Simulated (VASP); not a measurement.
Set up this calculation in VASP 6.6.1, as the native input.

* Task: single point
* Functional: PBE
* Potentials or basis: VASP PAW PBE potentials, release 64 (Hf_pv, N)
* Cutoff: 520 eV
* k mesh: 2 × 6 × 2
* Occupations: gaussian, width 0.1 eV
* Spin: no spin polarisation
* Dipole correction: no
* Further INCAR settings: LREAL = Auto; ALGO = Normal; EDIFF = 1e-07; NBANDS = 120

The structure of Hf3N4 lies in POSCAR:

```
Hf3N4
1.0
    9.8494075690      0.0000000000      0.0000000000
    0.0000000000      3.2505181667      0.0000000000
    0.0000000000      0.0000000000     10.7378031493
Hf N
12 16
Direct
    0.0697676632      0.7500000000      0.8749239115
    0.1064367635      0.7500000000      0.4069006909
    0.2267418850      0.7500000000      0.1458915619
    0.2732581150      0.2500000000      0.6458915619
    0.3935632365      0.2500000000      0.9069006909
    0.4302323368      0.2500000000      0.3749239115
    0.5697676632      0.7500000000      0.6250760885
    0.6064367635      0.7500000000      0.0930993091
    0.7267418850      0.7500000000      0.3541084381
    0.7732581150      0.2500000000      0.8541084381
    0.8935632365      0.2500000000      0.5930993091
    0.9302323368      0.2500000000      0.1250760885
    0.0086713470      0.7500000000      0.2247442467
    0.1031693016      0.2500000000      0.5300318403
    0.1416063836      0.2500000000      0.0174869851
    0.2384254047      0.2500000000      0.2850199783
    0.2615745953      0.7500000000      0.7850199783
    0.3583936164      0.7500000000      0.5174869851
    0.3968306984      0.7500000000      0.0300318403
    0.4913286530      0.2500000000      0.7247442467
    0.5086713470      0.7500000000      0.2752557533
    0.6031693016      0.2500000000      0.9699681597
    0.6416063836      0.2500000000      0.4825130149
    0.7384254047      0.2500000000      0.2149800217
    0.7615745953      0.7500000000      0.7149800217
    0.8583936164      0.7500000000      0.9825130149
    0.8968306984      0.7500000000      0.4699681597
    0.9913286530      0.2500000000      0.7752557533
```

The input as run:

INCAR

```
PREC     = Accurate       # precision mode
ENCUT    = 520            # plane-wave cutoff, eV
EDIFF    = 1E-7           # SCF threshold, eV
ISMEAR   = 0              # smearing method
SIGMA    = 0.1            # smearing width, eV
LREAL    = Auto         
LASPH    = T              # aspherical terms in the spheres
NELM     = 100            # most SCF steps
ALGO     = Normal         # electronic algorithm
ISIF     = 2              # what is computed and relaxed
LWAVE    = F              # write WAVECAR
LCHARG   = F              # write CHGCAR
GGA      = PE             # functional
NBANDS   = 120            # bands
```

KPOINTS

```
regular mesh
0
Gamma
  2 6 2
```

Potentials or basis: VASP PAW PBE potentials, release 64 (Hf_pv, N).

The run is started by

```sh
$ cat potpaw_PBE.64/Hf_pv/POTCAR potpaw_PBE.64/N/POTCAR > POTCAR
$ mpirun -np 1 vasp_std > vasp.out
```

Results of the run:

* Pressure: -2.0 GPa
* Largest force: 0.069 eV/Å
* Band gap on the k mesh: 1.00 eV

Caveat: spin-orbit coupling is left out, which moves the levels of the heavy elements.

Run time: 31 min on 1 thread of Intel(R) Xeon(R) Platinum 8259CL CPU @ 2.50GHz (Skylake/Cascade Lake), with other jobs on the host, peak memory 0.64 GiB.
